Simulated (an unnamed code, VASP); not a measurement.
**Pt: VASP beside the unnamed code**

```
CELL_PARAMETERS angstrom
0.00000 1.96000 1.96000
1.96000 0.00000 1.96000
1.96000 1.96000 0.00000
ATOMIC_POSITIONS crystal
Pt 0.00000 0.00000 0.00000
```

Alike in both runs: task single point; functional PBEsol; dispersion D4; k mesh 8 × 8 × 8; occupations gaussian, width 0.1 eV; no spin polarisation.

```csv
,VASP,unnamed code
version,VASP 6.6.1,unnamed code
potentials or method,"VASP PAW PBE potentials, release 64 (Pt)","scalar-relativistic, plane waves, PAW"
plane-wave cutoff (eV),500,420
valence electrons in the cell,10,18
```

```csv
,VASP,unnamed code,unnamed code less VASP
gap on the k mesh at the Fermi level (eV),none,none,-
pressure (GPa),-5.8,-5.4,+0.44
```

VASP's potentials were made for PBE, not for PBEsol, and the unnamed code warns of the same on its side. A gap of «none» marks a metal or a gap that the smearing closes. VASP's potentials hold 10 valence electrons a cell and the unnamed code's 18, so a difference there can come from the potentials and not from the codes.

Neither program's run includes spin-orbit coupling.

How long it took:

|  | VASP | unnamed code |
| --- | --- | --- |
| wall time | not given | 0.41 s |
| run on | 1 core | 2 threads |
| processor | Intel Xeon 8259CL | AMD EPYC 7R13 (Zen 3) |
| launch command | `mpirun -np 1 vasp_std > vasp.out` | `dft run input.yaml --threads 2 --pin off --max-ram 22528MiB --backend cpu --events-out ev --progress --plain --runs-dir out` |

Each time is that of a single run on a host shared with other jobs, which can slow it. A run may also have computed things that aren't shown. The unnamed code was a development build. These times show the scale of the cost.
